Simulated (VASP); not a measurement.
## NbN: single point with PBE

Crystal: NbN.

```
Nb N
1.0
     0.00000    2.19100    2.19100
     2.19100    0.00000    2.19100
     2.19100    2.19100    0.00000
Nb N
1 1
Direct
  0.50000 0.50000 0.50000
  0.00000 0.00000 0.00000
```

```
Program             : VASP 6.6.1
Task                : single point
Functional          : PBE
Potentials or basis : VASP PAW PBE potentials, release 64 (Nb_sv, N)
Cutoff              : 600 eV
k mesh              : 7 × 7 × 7
Occupations         : fermi-dirac, width 0.02 eV
Spin                : collinear spin
Starting moments    : [0.65, 0.0] μB
Fixed moment        : 0.65 μB
```

```json
{
  "Pressure": "10.7 GPa",
  "Net moment": "0.65 μB per cell",
  "Site moments": "Nb +0.45; N +0.06 μB",
  "Valence electrons inside the program's atomic spheres": "Nb 10.68; N 3.75"
}
```

It took 18 s on 1 thread of Intel(R) Xeon(R) Platinum 8488C (Sapphire Rapids), with other jobs on the host, peak memory 0.17 GiB.

Caveat: the cell stands under pressure; the total moment is fixed, so each spin has its own Fermi level and the state may be an excited one.
